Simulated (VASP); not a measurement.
# SnO2 (Fm-3m) in VASP: further runs, part 2 of 2

VASP 6.6.1.

### 4 Relaxation of cell and atoms, revPBE+D3(BJ)

This run uses another cell than the first one, of 11.37 Å³/atom, 1.022 times its volume.

File INCAR:

```
SYSTEM = SnO2
ALGO     = Normal         ! electronic algorithm
EDIFF    = 1E-6           ! SCF threshold, eV
EDIFFG   = -0.01          ! ionic threshold
ENCUT    = 600            ! plane-wave cutoff, eV
GGA      = RE             ! functional
IBRION   = 2              ! ionic algorithm
ISIF     = 3              ! what is computed and relaxed
ISMEAR   = -1             ! smearing method
IVDW     = 12             ! dispersion correction
LASPH    = .TRUE.         ! aspherical terms in the spheres
LCHARG   = .FALSE.        ! write CHGCAR
LREAL    = .FALSE.        ! projectors in reciprocal space
LWAVE    = .FALSE.        ! write WAVECAR
NELM     = 80             ! most SCF steps
NSW      = 60             ! ionic steps
PREC     = Accurate       ! precision mode
SIGMA    = 0.05           ! smearing width, eV
```

File KPOINTS:

```
k-points
0
G
  9 9 9
  0 0 0
```

File POSCAR:

```
SnO2
1.0
    0.0000000000      2.5741500000      2.5741500000
    2.5741500000      0.0000000000      2.5741500000
    2.5741500000      2.5741500000      0.0000000000
Sn O
1 2
Direct
    0.0000000000      0.0000000000      0.0000000000
    0.7500000000      0.7500000000      0.7500000000
    0.2500000000      0.2500000000      0.2500000000
```

Potentials or basis: VASP PAW PBE potentials, release 64 (Sn_d, O).

Launch:

```bash
cat potpaw_PBE.64/Sn_d/POTCAR potpaw_PBE.64/O/POTCAR > POTCAR
mpirun -np 1 vasp_std > vasp.out
```

OUTCAR:

```text
SYSTEM = SnO2
   EDIFF = 1E-6
   EDIFFG = -0.01
   ENCUT = 600
   GGA = RE
   IBRION = 2
   ISIF = 3
   ISMEAR = -1
   IVDW = 12
   LASPH = .TRUE.
   LREAL = .FALSE.
   NELM = 80
   NSW = 60
   PREC = Accurate
 IVDW          = 12

 ion  position               nearest neighbor table
   1  0.000  0.000  0.000-   2 2.23   3 2.23   2 2.23   2 2.23   2 2.23   3 2.23   3 2.23   3 2.23

   2  0.750  0.750  0.750-   1 2.23   1 2.23   1 2.23   1 2.23
   3  0.250  0.250  0.250-   1 2.23   1 2.23   1 2.23   1 2.23

  LATTYP: Found a face centered cubic cell.
 ALAT       =     5.1483000000

  Lattice vectors:

 A1 = (   0.0000000000,   2.5741500000,   2.5741500000)
 A2 = (   2.5741500000,   0.0000000000,   2.5741500000)
 A3 = (   2.5741500000,   2.5741500000,   0.0000000000)

Analysis of symmetry for initial positions (statically):
=====================================================================
 Subroutine PRICEL returns:
 Original cell was already a primitive cell.

 Routine SETGRP: Setting up the symmetry group for a
 face centered cubic supercell.

 Subroutine GETGRP returns: Found 48 space group operations
 (whereof 48 operations were pure point group operations)
 out of a pool of 48 trial point group operations.

The static configuration has the point symmetry O_h .

Analysis of symmetry for dynamics (positions and initial velocities):
=====================================================================
 Subroutine PRICEL returns:
 Original cell was already a primitive cell.

 Routine SETGRP: Setting up the symmetry group for a
 face centered cubic supercell.

 Subroutine GETGRP returns: Found 48 space group operations
 (whereof 48 operations were pure point group operations)
 out of a pool of 48 trial point group operations.

The dynamic configuration has the point symmetry O_h .

 Subroutine INISYM returns: Found 48 space group operations
 (whereof 48 operations are pure point group operations),
 and found     1 'primitive' translations

----------------------------------------------------------------------------------------

                                     Primitive cell

  volume of cell :      34.1139

  direct lattice vectors                    reciprocal lattice vectors
[... 96 lines left out ...]
   ISYM   =      2    0-nonsym 1-usesym 2-fastsym
   POTIM  = 0.5000    time-step for ionic-motion
   TEBEG  =    0.0;   TEEND  =   0.0 temperature during run
   PSTRESS=    0.0 pullay stress
   NELECT =      26.0000    total number of electrons
   NUPDOWN=      -1.0000    fix difference up-down
   EMIN   =  10.00;   EMAX   =-10.00  energy-range for DOS
   EFERMI =   0.00;   METHOD = LEGACY
   ISMEAR =    -1;   SIGMA  =   0.05  broadening in eV -4-tet -1-fermi 0-gaus
   EFERMI_NEDOS =   21; number of points for ismear=-14 and -15
   IALGO  =     38    algorithm
   IMIX   =      4    mixing-type and parameters
     AMIX     =   0.40;   BMIX     =  1.00
     AMIX_MAG =   1.60;   BMIX_MAG =  1.00
  volume/ion in A,a.u.               =      11.37        76.74
  Fermi-wavevector in a.u.,A,eV,Ry     =   1.495393  2.825884 30.425363  2.236201
  Thomas-Fermi vector in A             =   2.607544
   LORBIT       =      0    0 simple, 1 ext, 2 COOP (PROOUT), +10 PAW based schemes
   GGA     = RE    functional components
   LHFCALC =     F    Hartree Fock is set to
   AEXX    =    0.0000 exact exchange contribution
   IVDW    =    12    specifies the selected vdW correction
   LEPSILON=     F    determine dielectric tensor
   LRPA    =     F    only Hartree local field effects (RPA)
 conjugate gradient relaxation of ions
 non-spin polarized calculation
  energy-cutoff  :      600.00
  volume of cell :       34.11
 maximum number of plane-waves:      1155
 NGX is ok and might be reduce to    30
   NGX = 15   NGY = 15   NGZ = 15

--------------------------------------- Ionic step        1  -------------------------------------------

 number of electron      25.9999996 magnetization

 Free energy of the ion-electron system (eV)
  ---------------------------------------------------
  ext. energy  EPLUGINS =         0.00000000
  ---------------------------------------------------
  free energy    TOTEN  =       -16.84290933 eV

  energy without entropy =      -16.84212772  energy(sigma->0) =      -16.84251853

------------------------ aborting loop because EDIFF is reached ----------------------------------------

 Edisp (eV)   -1.34510

 E8    (eV) :    -0.8953
[... 73 lines left out ...]
--------------------------------------- Ionic step        3  -------------------------------------------

 number of electron      25.9999998 magnetization

 Free energy of the ion-electron system (eV)
  ---------------------------------------------------
  ext. energy  EPLUGINS =         0.00000000
  ---------------------------------------------------
  free energy    TOTEN  =       -16.82267817 eV

  energy without entropy =      -16.82195393  energy(sigma->0) =      -16.82231605

 E-fermi :   7.8757     XC(G=0): -11.6082

 val. band max:        7.7988716665   @ k =   0.0000   0.0000   0.0000
 cond. band min:       8.9712860891   @ k =   0.1111   0.0000   0.0000
 fundamental gap:      1.1724144226
 Fermi energy:         7.8757154934

 k-point     1 :       0.0000    0.0000    0.0000
  band No.  band energies     occupation
      1     -12.8765      2.00000
      2     -12.8765      2.00000
      3     -12.8765      2.00000
      4     -12.7448      2.00000
      5     -12.7448      2.00000
      6     -11.7823      2.00000
[... 457 lines left out ...]
      4     -12.7287      2.00000
      5     -12.7043      2.00000
      6     -10.1727      2.00000
[... 9 lines left out ...]
     16      18.0545      0.00000
     17      19.6626      0.00000

 [... further k-points ...]

------------------------ aborting loop because EDIFF is reached ----------------------------------------

 Edisp (eV)   -1.37310

 E8    (eV) :    -0.9139
[... 26 lines left out ...]
  FREE ENERGIE OF THE ION-ELECTRON SYSTEM (eV)
  ---------------------------------------------------
  free  energy   TOTEN  =       -18.1957749170 eV

  energy  without entropy=      -18.1950506733  energy(sigma->0) =      -18.19541280

 reached required accuracy - stopping structural energy minimisation
```

OSZICAR:

```text
N       E                     dE             d eps       ncg     rms          rms(c)
DAV:   1     0.257032712815E+03    0.25703E+03   -0.15299E+04  1215   0.259E+03
DAV:   2     0.373179952122E+01   -0.25330E+03   -0.24678E+03  1383   0.531E+02
DAV:   3    -0.192872099283E+02   -0.23019E+02   -0.22467E+02  1321   0.151E+02
DAV:   4    -0.199277731056E+02   -0.64056E+00   -0.63941E+00  1430   0.256E+01
[... 24 lines left out ...]
DAV:   3    -0.168237860148E+02    0.91083E-02   -0.17778E-02  1503   0.366E+00    0.166E-01
DAV:   4    -0.168227576858E+02    0.10283E-02   -0.29382E-03  1700   0.141E+00    0.287E-02
DAV:   5    -0.168227080343E+02    0.49651E-04   -0.39725E-04  1260   0.213E-01    0.148E-02
DAV:   6    -0.168226787158E+02    0.29319E-04   -0.32379E-05  1420   0.690E-02    0.818E-03
DAV:   7    -0.168226781723E+02    0.54347E-06   -0.36466E-06  1416   0.368E-02
   3 F= -.18195775E+02 E0= -.18195413E+02  d E =-.776407E-02
```

Run time: 59 s. Hardware: 1 thread of Intel Xeon Platinum 8375C at 2.90GHz (Ice Lake), shared host; peak memory 0.2 GiB.

What came out:

```
Free energy                            : -18.1958 eV
Relaxed volume                         : 11.15 Å³/atom
Relaxed cell                           : a = 3.616 Å, b = 3.616 Å, c = 3.616 Å, α = 60.00°, β = 60.00°, γ = 60.00°
Space group after relaxing (to 0.05 Å) : Fm-3m (No. 225)
Energy gained by relaxing              : 2.6 meV/atom
Ionic steps                            : 3
Pressure after relaxing                : 0.0 GPa
Dispersion energy per atom             : -0.458 eV
```

Step by step:
```tsv
step	energy change (eV)	largest force (eV/Å)	pressure (GPa)	volume (Å³)
1	0.0000	0.0000	-3.60	34.11
2	-0.0016	0.0000	3.47	32.87
3	-0.0078	0.0000	-0.01	33.44
```

Final structure:
```
Sn O
1.0
     0.00000    2.55715    2.55715
     2.55715    0.00000    2.55715
     2.55715    2.55715    0.00000
Sn O
1 2
Direct
  0.00000 0.00000 0.00000
  0.75000 0.75000 0.75000
  0.25000 0.25000 0.25000
```

Levels at points of the mesh, in eV from the Fermi level:
```tsv
k point	band 11	band 12	band 13	band 14	band 15	band 16
(0.00, 0.00, 0.00)	-1.48	-1.48	-1.48	-0.08	6.99	6.99
```

Caveat: the PAW data sets were made with another functional, which shifts forces and pressure a little; spin-orbit coupling is left out, which moves the levels of the heavy elements; pairwise dispersion overbinds metals, which lowers pressure and volume.

### 5 Summary

| task | level | cell | cutoff (eV) | pressure (GPa) |
| --- | --- | --- | --- | --- |
| single point | revPBE+D3(BJ) | a = 3.614 Å, angles 60.0°, 3 atoms | 520 | 0.6 |
| single point | RPBE+D4 | a = 3.614 Å, angles 60.0°, 3 atoms | 520 | 0.6 |
| relaxation of cell and atoms | revPBE+D3(BJ) | relaxed from a = 3.640 Å, angles 60.0°, 3 atoms | 600 | 0.0 |

Alike in all rows: potentials or basis VASP PAW PBE potentials, release 64 (Sn_d, O); no spin polarisation; k mesh 9 × 9 × 9; smearing fermi-dirac 0.05 eV.

Caveats: the PAW data sets were made with another functional, which shifts forces and pressure a little; spin-orbit coupling is left out, which moves the levels of the heavy elements; pairwise dispersion overbinds metals, which lowers pressure and volume.

Total energies depend on the potentials used, so only differences within one code and one set of settings carry meaning.
